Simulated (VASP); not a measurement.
# NaHF2 (P1) in VASP: further runs

The runs below take NaHF2 through single point, with LDA.

Program: VASP 6.6.1. These are calculated values, not measurements. Logs are shortened: lines on timing, memory, paths and dates and some standing lists are left out, and cuts for length are marked.

## 1. The cell of the first run

The typed cell holds 4 atoms: a = 5.050 Å, b = 5.050 Å, c = 5.050 Å, α = 40.03°, β = 40.03°, γ = 40.03°.

## 2. Single point, LDA (all Na atoms moved +0.375 Å, as atom 1 along Cartesian [1 1 0])

File INCAR:

```
SYSTEM = NaHF2
ALGO     = Normal         ! electronic algorithm
EDIFF    = 1E-7           ! SCF threshold, eV
ENCUT    = 520            ! plane-wave cutoff, eV
GGA      = CA             ! functional
ISIF     = 2              ! what is computed and relaxed
ISMEAR   = 0              ! smearing method
LASPH    = .True.         ! aspherical terms in the spheres
LCHARG   = .False.        ! write CHGCAR
LREAL    = .False.        ! projectors in reciprocal space
LWAVE    = .False.        ! write WAVECAR
NBANDS   = 19             ! bands
NELM     = 100            ! most SCF steps
PREC     = Accurate       ! precision mode
SIGMA    = 0.05           ! smearing width, eV
```

File KPOINTS:

```
k-points
0
Gamma
  9 9 9
  0 0 0
```

File POSCAR:

```
NaHF2
1.0
    1.7284452171      0.9979183114      4.6388706988
   -1.7284452171      0.9979183114      4.6388706988
    0.0000000000     -1.9958366228      4.6388706988
Na H F
1 1 2
Direct
    0.1209925972     -0.0324198687     -0.0885727285
    0.5000000000      0.5000000000      0.5000000000
    0.4100000000      0.4100000000      0.4100000000
    0.5900000000      0.5900000000      0.5900000000
```

Potentials or basis: VASP PAW LDA potentials, release 64 (Na_pv, H, F).

The run is started by

```sh
$ cat potpaw_LDA.64/Na_pv/POTCAR potpaw_LDA.64/H/POTCAR potpaw_LDA.64/F/POTCAR > POTCAR
$ mpirun -np 1 vasp_std > vasp.out
```

OUTCAR:

```text
SYSTEM = NaHF2
   EDIFF = 1E-7
   ENCUT = 520
   GGA = CA
   ISIF = 2
   ISMEAR = 0
   LASPH = .True.
   LREAL = .False.
   NELM = 100
   PREC = Accurate

 ion  position               nearest neighbor table
   1  0.121  0.968  0.911-   4 1.95   3 2.05   3 2.21
   2  0.500  0.500  0.500-   3 1.25   4 1.25
   3  0.410  0.410  0.410-   2 1.25   1 2.05   1 2.21
   4  0.590  0.590  0.590-   2 1.25   1 1.95

  LATTYP: Found a trigonal (rhomboedric) cell.
 ALAT       =     5.0499985332
 COS(alpha) =     0.7657073146

  Lattice vectors:

 A1 = (   1.7284452171,   0.9979183114,   4.6388706988)
 A2 = (  -1.7284452171,   0.9979183114,   4.6388706988)
 A3 = (   0.0000000000,  -1.9958366228,   4.6388706988)

Analysis of symmetry for initial positions (statically):
=====================================================================
 Subroutine PRICEL returns:
 Original cell was already a primitive cell.

 Routine SETGRP: Setting up the symmetry group for a
 trigonal (rhombohedral) supercell.

 Subroutine GETGRP returns: Found  1 space group operations
 (whereof  1 operations were pure point group operations)
 out of a pool of 12 trial point group operations.

The static configuration has the point symmetry C_1 .

Analysis of symmetry for dynamics (positions and initial velocities):
=====================================================================
 Subroutine PRICEL returns:
 Original cell was already a primitive cell.

 Routine SETGRP: Setting up the symmetry group for a
 trigonal (rhombohedral) supercell.

 Subroutine GETGRP returns: Found  1 space group operations
 (whereof  1 operations were pure point group operations)
 out of a pool of 12 trial point group operations.

The dynamic configuration has the point symmetry C_1 .

 Subroutine INISYM returns: Found  1 space group operations
 (whereof  1 operations are pure point group operations),
 and found     1 'primitive' translations

----------------------------------------------------------------------------------------

                                     Primitive cell

  volume of cell :      48.0081

  direct lattice vectors                    reciprocal lattice vectors
     1.728445217  0.997918311  4.638870699     0.289277320  0.167014339  0.071856569
    -1.728445217  0.997918311  4.638870699    -0.289277320  0.167014339  0.071856569
     0.000000000 -1.995836623  4.638870699     0.000000000 -0.334028677  0.071856569

  length of vectors
     5.049998533  5.049998533  5.049998533     0.341670197  0.341670197  0.341670197

  position of ions in fractional coordinates (direct lattice)
     0.120992597  0.967580131  0.911427272
     0.500000000  0.500000000  0.500000000
     0.410000000  0.410000000  0.410000000
     0.590000000  0.590000000  0.590000000

  ion indices of the primitive-cell ions
   primitive index   ion index
                 1           1
                 2           2
                 3           3
                 4           4

----------------------------------------------------------------------------------------

 KPOINTS: k-points

Automatic generation of k-mesh.
 Grid dimensions read from file:
 generate k-points for:    9    9    9

 Generating k-lattice:

  Cartesian coordinates                     Fractional coordinates (reciprocal lattice)
     0.032141924  0.018557149  0.007984063     0.111111111 -0.000000000 -0.000000000
    -0.032141924  0.018557149  0.007984063    -0.000000000  0.111111111 -0.000000000
     0.000000000 -0.037114297  0.007984063    -0.000000000 -0.000000000  0.111111111

  Length of vectors
     0.037963355  0.037963355  0.037963355

  Shift w.r.t. Gamma in fractional coordinates (k-lattice)
     0.000000000  0.000000000  0.000000000

 Subroutine IBZKPT returns following result:
 ===========================================

 Found    365 irreducible k-points:

 Following reciprocal coordinates:
            Coordinates               Weight
  0.000000  0.000000  0.000000      1.000000
  0.111111 -0.000000 -0.000000      2.000000
 -0.000000  0.111111 -0.000000      2.000000
 -0.000000 -0.000000  0.111111      2.000000
  0.222222  0.000000 -0.000000      2.000000
  0.000000  0.222222 -0.000000      2.000000
[... 16 lines left out ...]
  0.333333  0.111111  0.000000      2.000000
 -0.333333  0.000000 -0.111111      2.000000
 [... further k-points ...]
   k-points           NKPTS =    365   k-points in BZ     NKDIM =    365   number of bands    NBANDS=     19
   number of dos      NEDOS =    301   number of ions     NIONS =      4
   total plane-waves  NPLWV =  64000
   dimension x,y,z NGX =    40 NGY =   40 NGZ =   40
   dimension x,y,z NGXF=    80 NGYF=   80 NGZF=   80
   ions per type =               1   1   2
   NGX,Y,Z   is equivalent  to a cutoff of  13.17, 13.17, 13.17 a.u.
   NGXF,Y,Z  is equivalent  to a cutoff of  26.34, 26.34, 26.34 a.u.
 SYSTEM =  NaHF2
   PREC   = accura    normal or accurate (medium, high low for compatibility)
   ISTART =      0    job   : 0-new  1-cont  2-samecut
   ICHARG =      2    charge: 1-file 2-atom 10-const
   ISPIN  =      1    spin polarized calculation?
   LNONCOLLINEAR =      F non collinear calculations
   LSORBIT =      F    spin-orbit coupling
   LASPH  =      T    aspherical Exc in radial PAW
   ENCUT  =  520.0 eV  38.22 Ry    6.18 a.u.   9.39  9.39  9.39*2*pi/ulx,y,z
   NELM   =    100;   NELMIN=  2; NELMDL= -5     # of ELM steps
   EDIFF  = 0.1E-06   stopping-criterion for ELM
   LREAL  =      F    real-space projection
   EDIFFG = 0.1E-05   stopping-criterion for IOM
   NSW    =      0    number of steps for IOM
   IBRION =     -1    ionic relax: 0-MD 1-quasi-New 2-CG
   NFREE  =      0    steps in history (QN), initial steepest desc. (CG)
   ISIF   =      2    stress and relaxation
   ISYM   =      2    0-nonsym 1-usesym 2-fastsym
   POTIM  = 0.5000    time-step for ionic-motion
   TEBEG  =    0.0;   TEEND  =   0.0 temperature during run
   PSTRESS=    0.0 pullay stress
   NELECT =      22.0000    total number of electrons
   NUPDOWN=      -1.0000    fix difference up-down
   EMIN   =  10.00;   EMAX   =-10.00  energy-range for DOS
   EFERMI =   0.00;   METHOD = LEGACY
   ISMEAR =     0;   SIGMA  =   0.05  broadening in eV -4-tet -1-fermi 0-gaus
   EFERMI_NEDOS =   21; number of points for ismear=-14 and -15
   IALGO  =     38    algorithm
   IMIX   =      4    mixing-type and parameters
     AMIX     =   0.40;   BMIX     =  1.00
     AMIX_MAG =   1.60;   BMIX_MAG =  1.00
  volume/ion in A,a.u.               =      12.00        80.99
  Fermi-wavevector in a.u.,A,eV,Ry     =   1.262150  2.385118 21.674393  1.593023
  Thomas-Fermi vector in A             =   2.395573
   LORBIT       =      0    0 simple, 1 ext, 2 COOP (PROOUT), +10 PAW based schemes
   GGA     = CA    functional components
   LHFCALC =     F    Hartree Fock is set to
   AEXX    =    0.0000 exact exchange contribution
   IVDW    =     0    specifies the selected vdW correction
   LEPSILON=     F    determine dielectric tensor
   LRPA    =     F    only Hartree local field effects (RPA)
 non-spin polarized calculation
 Gauss-broadening in eV      SIGMA  =   0.05
  energy-cutoff  :      520.00
  volume of cell :       48.01
 maximum number of plane-waves:      1314
 NGX is ok and might be reduce to    40
   NGX = 19   NGY = 19   NGZ = 19

 number of electron      21.9999998 magnetization

 Free energy of the ion-electron system (eV)
  ---------------------------------------------------
  ext. energy  EPLUGINS =         0.00000000
  ---------------------------------------------------
  free energy    TOTEN  =       -18.23376662 eV

  energy without entropy =      -18.23376662  energy(sigma->0) =      -18.23376662

 E-fermi :  -4.0419     XC(G=0):  -8.8072

 val. band max:       -4.3135088055   @ k =   0.4444   0.4444   0.4444
 cond. band min:       2.0199120704   @ k =   0.0000   0.0000   0.0000
 fundamental gap:      6.3334208760
 Fermi energy:        -4.0419498812

 k-point     1 :       0.0000    0.0000    0.0000
  band No.  band energies     occupation
      1     -24.0257      2.00000
      2     -23.4692      2.00000
      3     -22.2278      2.00000
      4     -22.1798      2.00000
      5     -21.8428      2.00000
      6      -8.6918      2.00000
[... 11 lines left out ...]
     18      16.1534      0.00000
     19      16.5604      0.00000

 k-point     2 :       0.1111   -0.0000   -0.0000
  band No.  band energies     occupation
      1     -24.0345      2.00000
      2     -23.4546      2.00000
      3     -22.2316      2.00000
      4     -22.1614      2.00000
      5     -21.8589      2.00000
      6      -8.6448      2.00000
[... 11 lines left out ...]
     18      15.4546      0.00000
     19      16.1372      0.00000

 k-point     3 :      -0.0000    0.1111   -0.0000
  band No.  band energies     occupation
      1     -24.0413      2.00000
      2     -23.4525      2.00000
      3     -22.2441      2.00000
      4     -22.1439      2.00000
      5     -21.8582      2.00000
      6      -8.6456      2.00000
[... 11 lines left out ...]
     18      15.1001      0.00000
     19      16.8353      0.00000

 k-point     4 :      -0.0000   -0.0000    0.1111
  band No.  band energies     occupation
      1     -24.0364      2.00000
      2     -23.4561      2.00000
      3     -22.2393      2.00000
      4     -22.1493      2.00000
      5     -21.8593      2.00000
      6      -8.6452      2.00000
[... 407 lines left out ...]
     18      14.7928      0.00000
     19      15.7524      0.00000

 k-point    23 :       0.3333    0.1111    0.0000
  band No.  band energies     occupation
      1     -24.0525      2.00000
      2     -23.4087      2.00000
      3     -22.2522      2.00000
      4     -22.0822      2.00000
      5     -21.9251      2.00000
      6      -8.3892      2.00000
[... 11 lines left out ...]
     18      14.5993      0.00000
     19      15.5124      0.00000

 k-point    24 :      -0.3333    0.0000   -0.1111
  band No.  band energies     occupation
      1     -24.0528      2.00000
      2     -23.4190      2.00000
      3     -22.2568      2.00000
      4     -22.0792      2.00000
      5     -21.9118      2.00000
      6      -8.3870      2.00000
[... 11 lines left out ...]
     18      14.7173      0.00000
     19      15.8385      0.00000

 [... further k-points ...]
[... 5 lines left out ...]
  --------------------------------------------------------------------------------------
  -------------------------------------------------------------------------------------
  Total        0.6292137      0.4518856     -4.4050872      0.3956904     -0.0338258     -1.0554197
  in kB       20.9988084     15.0808203   -147.0113822     13.2054135     -1.1288702    -35.2226195
  external PRESSURE =     -36.9772512 kB  Pullay stress =       0.0000000 kB

 VOLUME and BASIS-vectors are now :
 -----------------------------------------------------------------------------
  energy-cutoff  :      520.00
  volume of cell :       48.01
      direct lattice vectors                 reciprocal lattice vectors
     1.728445217  0.997918311  4.638870699     0.289277320  0.167014339  0.071856569
    -1.728445217  0.997918311  4.638870699    -0.289277320  0.167014339  0.071856569
     0.000000000 -1.995836623  4.638870699     0.000000000 -0.334028677  0.071856569

 POSITION                                       TOTAL-FORCE (eV/Angst)
 -----------------------------------------------------------------------------------
     -1.46328     -0.73275      9.27774        -1.147088     -1.116030      0.281423
      0.00000      0.00000      6.95831         0.040441      0.039693      0.002803
      0.00000      0.00000      5.70581         0.084787      0.522911      2.431641
      0.00000      0.00000      8.21080         1.021860      0.553425     -2.715867
 -----------------------------------------------------------------------------------
    total drift:                               -0.000098     -0.000038     -0.000016

  FREE ENERGIE OF THE ION-ELECTRON SYSTEM (eV)
  ---------------------------------------------------
  free  energy   TOTEN  =       -18.2337666175 eV

  energy  without entropy=      -18.2337666175  energy(sigma->0) =      -18.23376662
```

It took 11 min on 1 thread of Intel Xeon Platinum 8488C (Sapphire Rapids), shared host; peak memory 0.41 GiB.

What came out:

```
Free energy            : -18.2338 eV
Pressure               : -3.7 GPa
Largest force          : 2.954 eV/Å
Band gap on the k mesh : 6.33 eV, indirect (least direct gap 6.55 eV)
```

Forces on the atoms (eV/Å):
```
Na  -1.147 -1.116  0.281
H    0.040  0.040  0.003
F    0.085  0.523  2.432
F    1.022  0.553 -2.716
```

Stress tensor (GPa, compression positive):
```
  2.10   1.32  -3.52
  1.32   1.51  -0.11
 -3.52  -0.11 -14.70
```

Levels at points of the mesh, in eV from the valence-band top:
| k point | band 7 | band 8 | band 9 | band 10 | band 11 | band 12 | band 13 | band 14 | band 15 | band 16 |
| --- | --- | --- | --- | --- | --- | --- | --- | --- | --- | --- |
| (0.00, 0.00, 0.00) | -0.40 | -0.37 | -0.32 | -0.26 | -0.21 | 6.33 | 12.79 | 13.89 | 15.34 | 19.00 |

Caveat: the cell differs from its parent crystal (all Na atoms moved +0.375 Å, as atom 1 along Cartesian [1 1 0]); forces of over 1 eV/Å act on the atoms, so gaps and moduli don't describe the material at rest.

## 3. Single point, LDA (all Na atoms moved -0.250 Å, as atom 1 along Cartesian [1 1 0])

File INCAR:

```
SYSTEM = NaHF2
PREC = Accurate
ENCUT = 520
EDIFF = 1E-6
ISMEAR = 0
SIGMA = 0.05
LREAL = .False.
LASPH = .True.
NELM = 100
ALGO = Normal
ISIF = 2
LWAVE = .False.
LCHARG = .False.
GGA = CA
NBANDS = 19
```

File KPOINTS:

```
Automatic mesh
0
Gamma
  9 9 9
  0 0 0
```

POSCAR: that of step 2 with these lines changed.

```diff
@@ -8,3 +8,3 @@
 Direct
-    0.1209925972     -0.0324198687     -0.0885727285
+   -0.0806617315      0.0216132458      0.0590484857
     0.5000000000      0.5000000000      0.5000000000
```

Potentials or basis: VASP PAW LDA potentials, release 64 (Na_pv, H, F).

The run is started by

```sh
$ cat potpaw_LDA.64/Na_pv/POTCAR potpaw_LDA.64/H/POTCAR potpaw_LDA.64/F/POTCAR > POTCAR
$ mpirun -np 1 vasp_std > vasp.out
```

It took 10 min on 1 thread of Intel Xeon Platinum 8488C (Sapphire Rapids), shared host; peak memory 0.41 GiB.

It converged, with:

```yaml
Free_energy: -18.3892 eV
Pressure: -5.6 GPa
Largest_force: 2.423 eV/Å
Band_gap_on_the_k_mesh: 6.33 eV, indirect (least direct gap 6.57 eV)
```

Forces on the atoms (eV/Å):
```
Na   0.655  0.651 -0.078
H   -0.024 -0.024 -0.001
F   -0.509 -0.316  2.348
F   -0.122 -0.310 -2.269
```

Stress tensor (GPa, compression positive):
```
 -0.06   0.60  -1.45
  0.60  -0.18  -0.02
 -1.45  -0.02 -16.58
```

Levels at points of the mesh, in eV from the valence-band top:
```tsv
k point	band 9	band 10	band 11	band 12	band 13	band 14
(0.00, 0.00, 0.00)	-0.31	-0.27	-0.24	6.33	12.80	13.97
```

Caveat: the cell differs from its parent crystal (all Na atoms moved -0.250 Å, as atom 1 along Cartesian [1 1 0]); forces of over 1 eV/Å act on the atoms, so gaps and moduli don't describe the material at rest. A k mesh can miss the band edges.

## 4. Single point, LDA (all Na atoms moved -0.500 Å, as atom 1 along Cartesian [1 1 0])

File INCAR:

```
SYSTEM = NaHF2
  PREC = Accurate
  ENCUT = 520
  EDIFF = 1E-6
  ISMEAR = 0
  SIGMA = 0.05
  LREAL = .FALSE.
  LASPH = .TRUE.
  NELM = 100
  ALGO = Normal
  ISIF = 2
  LWAVE = .FALSE.
  LCHARG = .FALSE.
  NBANDS = 19
```

File KPOINTS:

```
Automatic mesh
0
G
  9 9 9
  0 0 0
```

POSCAR: that of step 3 with these lines changed.

```diff
@@ -8,3 +8,3 @@
 Direct
-   -0.0806617315      0.0216132458      0.0590484857
+   -0.1613234629      0.0432264916      0.1180969713
     0.5000000000      0.5000000000      0.5000000000
```

The run is started by

```sh
$ cat potpaw_LDA.64/Na_pv/POTCAR potpaw_LDA.64/H/POTCAR potpaw_LDA.64/F/POTCAR > POTCAR
$ mpirun -np 1 vasp_std > vasp.out
```

It took 9.6 min on 1 thread of Intel Xeon Platinum 8488C (Sapphire Rapids), shared host; peak memory 0.41 GiB.

The run converged. Its results:

- Free energy: -17.9781 eV
- Pressure: -0.9 GPa
- Largest force: 3.940 eV/Å
- Band gap on the k mesh: 6.34 eV, indirect (least direct gap 6.52 eV)

Forces in eV/Å, atoms in the order of the input:
```
Na   1.864  1.731 -0.731
H   -0.062 -0.058 -0.008
F   -1.820 -0.884  3.381
F    0.017 -0.789 -2.643
```

Stress tensor (GPa, compression positive):
```
  5.44   2.28  -6.89
  2.28   3.58  -0.35
 -6.89  -0.35 -11.62
```

Levels at points of the mesh, in eV from the valence-band top:
| k point | band 7 | band 8 | band 9 | band 10 | band 11 | band 12 | band 13 | band 14 | band 15 | band 16 |
| --- | --- | --- | --- | --- | --- | --- | --- | --- | --- | --- |
| (0.00, 0.00, 0.00) | -0.41 | -0.39 | -0.33 | -0.26 | -0.19 | 6.34 | 12.79 | 13.78 | 15.36 | 19.09 |

Caveat: the cell differs from its parent crystal (all Na atoms moved -0.500 Å, as atom 1 along Cartesian [1 1 0]); forces of over 1 eV/Å act on the atoms, so gaps and moduli don't describe the material at rest.
